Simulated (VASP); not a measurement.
# MoS2 (R3m) in VASP: single point with PBEsol+D3(BJ)

Aim: the single point of MoS2 with PBEsol+D3(BJ).

All numbers are computed with VASP 6.6.1; they aren't measurements. Logs are shortened: lines on timing, memory, paths and dates and some standing lists are left out, and cuts for length are marked.

### Step 1. The cell of the first run

The structure is trigonal, space group R3m (No. 160). The conventional cell has a = 3.160 Å, b = 3.160 Å, c = 18.450 Å, α = 90.00°, β = 90.00°, γ = 120.00°. Mo (site symmetry 3m) has 6 S at 2.39 Å and 6 Mo at 3.16 Å within 3.2 Å. Within 3.2 Å of S (site symmetry 3m) lie 3 Mo at 2.39 Å and 7 S at 3.08 to 3.16 Å. S (site symmetry 3m) has 3 Mo at 2.39 Å and 7 S at 3.08 to 3.16 Å within 3.2 Å.

### Step 2. Single point, PBEsol+D3(BJ)

The input, INCAR:

```
PREC     = Accurate       # precision mode
ENCUT    = 500            # plane-wave cutoff, eV
EDIFF    = 1E-6           # SCF threshold, eV
ISMEAR   = -1             # smearing method
SIGMA    = 0.1            # smearing width, eV
LREAL    = False          # projectors in reciprocal space
LASPH    = True           # aspherical terms in the spheres
NELM     = 120            # most SCF steps
ALGO     = Normal         # electronic algorithm
ISIF     = 2              # what is computed and relaxed
LWAVE    = False          # write WAVECAR
LCHARG   = False          # write CHGCAR
GGA      = PS             # functional
IVDW     = 12             # dispersion correction
NBANDS   = 20             # bands
GGA_COMPAT= False
```

The input, KPOINTS:

```
Automatic mesh
0
Gamma
  8 8 8
```

The input, POSCAR:

```
MoS2
1.0
    1.5800000000      0.9122130000      6.1500000000
   -1.5800000000      0.9122130000      6.1500000000
    0.0000000000     -1.8244270000      6.1500000000
Mo S
1 2
Direct
    0.0000000000      0.0000000000      0.0000000000
    0.2500000000      0.2500000000      0.2500000000
    0.4170000000      0.4170000000      0.4170000000
```

Potentials or basis: VASP PAW PBE potentials, release 64 (Mo_sv, S).

Launch:

```
$ cat potpaw_PBE.64/Mo_sv/POTCAR potpaw_PBE.64/S/POTCAR > POTCAR
$ mpirun -np 1 vasp_std > vasp.out
```

OUTCAR:

```text
PREC = Accurate
   ENCUT = 500
   EDIFF = 1E-6
   ISMEAR = -1
   LREAL = False
   LASPH = True
   NELM = 120
   ISIF = 2
   GGA = PS
   IVDW = 12
 IVDW          = 12

 ion  position               nearest neighbor table
   1  0.000  0.000  0.000-   2 2.39   2 2.39   2 2.39   3 2.39   3 2.39   3 2.39
   2  0.250  0.250  0.250-   1 2.39   1 2.39   1 2.39
   3  0.417  0.417  0.417-   1 2.39   1 2.39   1 2.39

  LATTYP: Found a trigonal (rhomboedric) cell.
 ALAT       =     6.4149070576
 COS(alpha) =     0.8786713312

  Lattice vectors:

 A1 = (   1.5800000000,   0.9122130000,   6.1500000000)
 A2 = (  -1.5800000000,   0.9122130000,   6.1500000000)
 A3 = (   0.0000000000,  -1.8244270000,   6.1500000000)

Analysis of symmetry for initial positions (statically):
=====================================================================
 Subroutine PRICEL returns:
 Original cell was already a primitive cell.

 Routine SETGRP: Setting up the symmetry group for a
 trigonal (rhombohedral) supercell.

 Subroutine GETGRP returns: Found  6 space group operations
 (whereof  6 operations were pure point group operations)
 out of a pool of 12 trial point group operations.

The static configuration has the point symmetry C_3v.

Analysis of symmetry for dynamics (positions and initial velocities):
=====================================================================
 Subroutine PRICEL returns:
 Original cell was already a primitive cell.

 Routine SETGRP: Setting up the symmetry group for a
 trigonal (rhombohedral) supercell.

 Subroutine GETGRP returns: Found  6 space group operations
 (whereof  6 operations were pure point group operations)
 out of a pool of 12 trial point group operations.

The dynamic configuration has the point symmetry C_3v.

 Subroutine INISYM returns: Found  6 space group operations
 (whereof  6 operations are pure point group operations),
 and found     1 'primitive' translations

----------------------------------------------------------------------------------------

                                     Primitive cell

  volume of cell :      53.1839

  direct lattice vectors                    reciprocal lattice vectors
[... 81 lines left out ...]
   ISTART =      0    job   : 0-new  1-cont  2-samecut
   ICHARG =      2    charge: 1-file 2-atom 10-const
   ISPIN  =      1    spin polarized calculation?
   LNONCOLLINEAR =      F non collinear calculations
   LSORBIT =      F    spin-orbit coupling
   LASPH  =      T    aspherical Exc in radial PAW
   ENCUT  =  500.0 eV  36.75 Ry    6.06 a.u.  11.70 11.70 11.70*2*pi/ulx,y,z
   NELM   =    120;   NELMIN=  2; NELMDL= -5     # of ELM steps
   EDIFF  = 0.1E-05   stopping-criterion for ELM
   LREAL  =      F    real-space projection
   EDIFFG = 0.1E-04   stopping-criterion for IOM
   NSW    =      0    number of steps for IOM
   IBRION =     -1    ionic relax: 0-MD 1-quasi-New 2-CG
   NFREE  =      0    steps in history (QN), initial steepest desc. (CG)
   ISIF   =      2    stress and relaxation
   ISYM   =      2    0-nonsym 1-usesym 2-fastsym
   POTIM  = 0.5000    time-step for ionic-motion
   TEBEG  =    0.0;   TEEND  =   0.0 temperature during run
   PSTRESS=    0.0 pullay stress
   NELECT =      26.0000    total number of electrons
   NUPDOWN=      -1.0000    fix difference up-down
   EMIN   =  10.00;   EMAX   =-10.00  energy-range for DOS
   EFERMI =   0.00;   METHOD = LEGACY
   ISMEAR =    -1;   SIGMA  =   0.10  broadening in eV -4-tet -1-fermi 0-gaus
   EFERMI_NEDOS =   21; number of points for ismear=-14 and -15
   IALGO  =     38    algorithm
   IMIX   =      4    mixing-type and parameters
     AMIX     =   0.40;   BMIX     =  1.00
     AMIX_MAG =   1.60;   BMIX_MAG =  1.00
  volume/ion in A,a.u.               =      17.73       119.63
  Fermi-wavevector in a.u.,A,eV,Ry     =   1.289652  2.437090 22.629253  1.663203
  Thomas-Fermi vector in A             =   2.421532
   LORBIT       =      0    0 simple, 1 ext, 2 COOP (PROOUT), +10 PAW based schemes
   GGA     = PS    functional components
   LHFCALC =     F    Hartree Fock is set to
   AEXX    =    0.0000 exact exchange contribution
   IVDW    =    12    specifies the selected vdW correction
   LEPSILON=     F    determine dielectric tensor
   LRPA    =     F    only Hartree local field effects (RPA)
 non-spin polarized calculation
  energy-cutoff  :      500.00
  volume of cell :       53.18
 maximum number of plane-waves:      1363
   NGX = 23   NGY = 23   NGZ = 23

 number of electron      25.9999998 magnetization

 Free energy of the ion-electron system (eV)
  ---------------------------------------------------
  ext. energy  EPLUGINS =         0.00000000
  ---------------------------------------------------
  free energy    TOTEN  =       -23.44383417 eV

  energy without entropy =      -23.44345142  energy(sigma->0) =      -23.44364279

 E-fermi :   7.9285     XC(G=0): -11.0041

 val. band max:        7.5817056981   @ k =   0.5000   0.5000   0.5000
 cond. band min:       8.5820124095   @ k =  -0.2500   0.1250  -0.0000
 fundamental gap:      1.0003067114
 Fermi energy:         7.9284615262

 k-point     1 :       0.0000    0.0000    0.0000
  band No.  band energies     occupation
      1     -53.8941      2.00000
      2     -28.0983      2.00000
      3     -27.8601      2.00000
      4     -27.8601      2.00000
      5      -7.5419      2.00000
      6      -5.7964      2.00000
[... 541 lines left out ...]
     19      15.9964      0.00000
     20      16.1789      0.00000

 [... further k-points ...]

------------------------ aborting loop because EDIFF is reached ----------------------------------------

 Edisp (eV)   -1.10502

 E8    (eV) :    -0.6932

  FORCE on cell =-STRESS in cart. coord.  units (eV):
  Direction    XX          YY          ZZ          XY          YZ          ZX
  --------------------------------------------------------------------------------------
  -------------------------------------------------------------------------------------
  Total      -1.34566    -1.34566    -0.40993     0.00000     0.00000     0.00000
  in kB     -40.53836   -40.53836   -12.34926     0.00000     0.00000     0.00000
  external pressure =      -31.14 kB  Pullay stress =        0.00 kB

 VOLUME and BASIS-vectors are now :
 -----------------------------------------------------------------------------
  energy-cutoff  :      500.00
  volume of cell :       53.18
      direct lattice vectors                 reciprocal lattice vectors
     1.580000000  0.912213000  6.150000000     0.316455696  0.182705800  0.054200552
    -1.580000000  0.912213000  6.150000000    -0.316455696  0.182705800  0.054200552
     0.000000000 -1.824427000  6.150000000     0.000000000 -0.365411600  0.054200522

 POSITION                                       TOTAL-FORCE (eV/Angst)
 -----------------------------------------------------------------------------------
      0.00000      0.00000      0.00000         0.000000     -0.000000      0.086763
      0.00000     -0.00000      4.61250         0.000000      0.000000     -0.277159
      0.00000     -0.00000      7.69365         0.000000     -0.000000      0.190396
 -----------------------------------------------------------------------------------
    total drift:                                0.000000     -0.000003      0.000068

  FREE ENERGIE OF THE ION-ELECTRON SYSTEM (eV)
  ---------------------------------------------------
  free  energy   TOTEN  =       -24.5488499091 eV

  energy  without entropy=      -24.5484671569  energy(sigma->0) =      -24.54865853
```

OSZICAR:

```text
N       E                     dE             d eps       ncg     rms          rms(c)
DAV:   1     0.171720595808E+03    0.17172E+03   -0.13177E+04  2640   0.119E+03
DAV:   2    -0.178976016831E+02   -0.18962E+03   -0.18454E+03  3204   0.307E+02
DAV:   3    -0.248195118425E+02   -0.69219E+01   -0.68506E+01  3228   0.547E+01
DAV:   4    -0.248959245670E+02   -0.76413E-01   -0.76377E-01  3212   0.609E+00
DAV:   5    -0.248970703125E+02   -0.11457E-02   -0.11457E-02  3216   0.733E-01    0.261E+01
DAV:   6    -0.237944400355E+02    0.11026E+01   -0.95015E+00  2740   0.191E+01    0.885E+00
DAV:   7    -0.235547398484E+02    0.23970E+00   -0.34293E+00  2660   0.108E+01    0.606E+00
DAV:   8    -0.234448687387E+02    0.10987E+00   -0.52583E-01  2936   0.448E+00    0.170E+00
DAV:   9    -0.234449284642E+02   -0.59726E-04   -0.20594E-02  3076   0.881E-01    0.615E-01
DAV:  10    -0.234438304091E+02    0.10981E-02   -0.73894E-03  2904   0.588E-01    0.115E-01
DAV:  11    -0.234438425727E+02   -0.12164E-04   -0.49861E-04  3020   0.155E-01    0.671E-02
DAV:  12    -0.234438255800E+02    0.16993E-04   -0.51190E-05  2932   0.414E-02    0.187E-02
DAV:  13    -0.234438342324E+02   -0.86524E-05   -0.13237E-05  2776   0.201E-02    0.694E-03
DAV:  14    -0.234438341704E+02    0.62007E-07   -0.79557E-07  2036   0.566E-03
   1 F= -.24548850E+02 E0= -.24548659E+02  d E =-.382752E-03
```

Run time: 3.3 min. Hardware: 1 thread of AMD EPYC (Zen 3), shared host; peak memory 0.32 GiB.

Results:

```yaml
Free_energy: -24.5488 eV
Pressure: -3.1 GPa
Largest_force: 0.277 eV/Å
Band_gap_on_the_k_mesh: 1.00 eV (least direct gap 2.03 eV)
Dispersion_energy_per_atom: -0.368 eV
```

Forces in eV/Å, atoms in the order of the input:
```
Mo   0.000  0.000  0.087
S    0.000  0.000 -0.277
S    0.000  0.000  0.190
```

Stress tensor (GPa, compression positive):
```
-4.05  0.00  0.00
 0.00 -4.05  0.00
 0.00  0.00 -1.23
```

Levels at points of the mesh, in eV from the valence-band top:
```
           k point  band 11  band 12  band 13  band 14  band 15  band 16
(0.00, 0.00, 0.00)    -2.34    -1.27    -1.20     2.02     2.02     2.46
(0.50, 0.00, 0.00)    -2.37    -1.66    -1.52     1.58     2.00     3.45
(0.50, 0.50, 0.00)    -2.94    -1.85    -1.35     1.53     2.13     2.98
(0.50, 0.50, 0.50)    -2.32    -2.32     0.00     2.12     2.12     2.33
```

Caveat: three body term missing; the cell stands under tension; the PAW data sets were made with another functional, which shifts forces and pressure a little.
